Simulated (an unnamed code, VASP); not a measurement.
# Two plane-wave programs on W2N

```
CELL_PARAMETERS angstrom
2.83521 0.00000 0.00000
-1.41760 2.45536 0.00000
0.00000 0.00000 17.65666
ATOMIC_POSITIONS crystal
W 0.00000 0.00000 0.07569
W 0.00000 0.00000 0.92431
W 0.33333 0.66667 0.26203
W 0.66667 0.33333 0.73797
W 0.33333 0.66667 0.41720
W 0.66667 0.33333 0.58280
N 0.00000 0.00000 0.50000
N 0.33333 0.66667 0.15033
N 0.66667 0.33333 0.84967
```

Alike in both runs: task single point; functional PBE; k mesh 6 × 6 × 1; occupations gaussian, width 0.1 eV; collinear spin.

|  | VASP | unnamed code |
| --- | --- | --- |
| version | VASP 6.6.1 | unnamed code |
| potentials or method | VASP PAW PBE potentials, release 64 (W_sv, N) | scalar-relativistic, plane waves, PAW |
| plane-wave cutoff (eV) | 600 | 420 |
| valence electrons in the cell | 99 | 99 |

The unnamed code gave:

```
gap on the k mesh at the Fermi level (eV)                     : none
pressure (GPa)                                                : -1.7
traceless stress, the component that is largest in VASP (GPa) : -1.29
rms of the force components (eV/Å)                            : 0.154
```

Problem. Estimate VASP's values.

Solution. gap on the k mesh at the Fermi level (eV): none; pressure (GPa): -0.9; traceless stress, the component that is largest in VASP (GPa): -1.08; rms of the force components (eV/Å): 0.189.

Atom by atom the forces differ by 0.036 eV/Å (rms over components). A gap of «none» marks a metal or a gap that the smearing closes. The functional is the same, so the differences come from potentials, cutoffs and numerics. The unnamed code's warnings: no starting moments.

The k mesh is coarse, so the values compare programs but aren't converged. Neither program's run includes spin-orbit coupling.

Time and hardware:

|  | VASP | unnamed code |
| --- | --- | --- |
| wall time | not given | 5.3 s |
| run on | 1 core | 2 threads |
| processor | virtual AMD Turin | Arm Neoverse V2 |
| launch command | `mpirun -np 1 vasp_std > vasp.out` | `dft run input.yaml --threads 2 --pin off --max-ram 5120MiB --backend cpu --events-out ev --progress --plain --runs-dir out` |

Each time is that of a single run on a host shared with other jobs, which can slow it. A run may also have computed things that aren't shown. The unnamed code was a development build. These times show the scale of the cost.
